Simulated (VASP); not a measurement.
Write the native input for VASP 6.6.1 that does the following.

```
Task                   : single point
Functional             : RPBE
Potentials or basis    : VASP PAW PBE potentials, release 64 (O_h, C_h)
Cutoff                 : 1000 eV
k mesh                 : 1 × 1 × 1
Occupations            : gaussian, width 0.01 eV
Spin                   : no spin polarisation
Dipole correction      : no
Further INCAR settings : ALGO = Normal; EDIFF = 1e-06; NBANDS = 12; NELMDL = -8
```

The structure of OC lies in POSCAR:

```
CO
1.0
   12.0000000000      0.0000000000      0.0000000000
    0.0000000000     12.5000000000      0.0000000000
    0.0000000000      0.0000000000     13.0000000000
O C
1 1
Direct
    0.5000000000      0.5000000000      0.5436613300
    0.5000000000      0.5000000000      0.4563386700
```

One way to write it, as run:

INCAR

```
SYSTEM = CO
PREC = Accurate
ENCUT = 1000
EDIFF = 1E-6
ISMEAR = 0
SIGMA = 0.01
LREAL = .False.
LASPH = .True.
NELM = 120
ALGO = Normal
ISIF = 2
LWAVE = .False.
LCHARG = .True.
GGA = RP
LELF = .True.
LVHAR = .True.
NBANDS = 12
GGA_COMPAT = .False.
NELMDL = -8
```

KPOINTS

```
Automatic mesh
0
Gamma
  1 1 1
  0 0 0
```

Potentials or basis: VASP PAW PBE potentials, release 64 (O_h, C_h).

Run with:

```bash
$ cat potpaw_PBE.64/O_h/POTCAR potpaw_PBE.64/C_h/POTCAR > POTCAR
$ mpirun -np 1 vasp_gam > vasp.out
```

Results of the run:

```yaml
Largest_force: 0.545 eV/Å
Gap_between_the_frontier_levels: 7.04 eV
```

Caveat: the PAW data sets were made with another functional, which shifts forces and pressure a little.

It took 5.3 min on 1 thread of Intel(R) Xeon(R) Platinum 8488C (Sapphire Rapids) (shared host), peak memory 3.2 GiB.
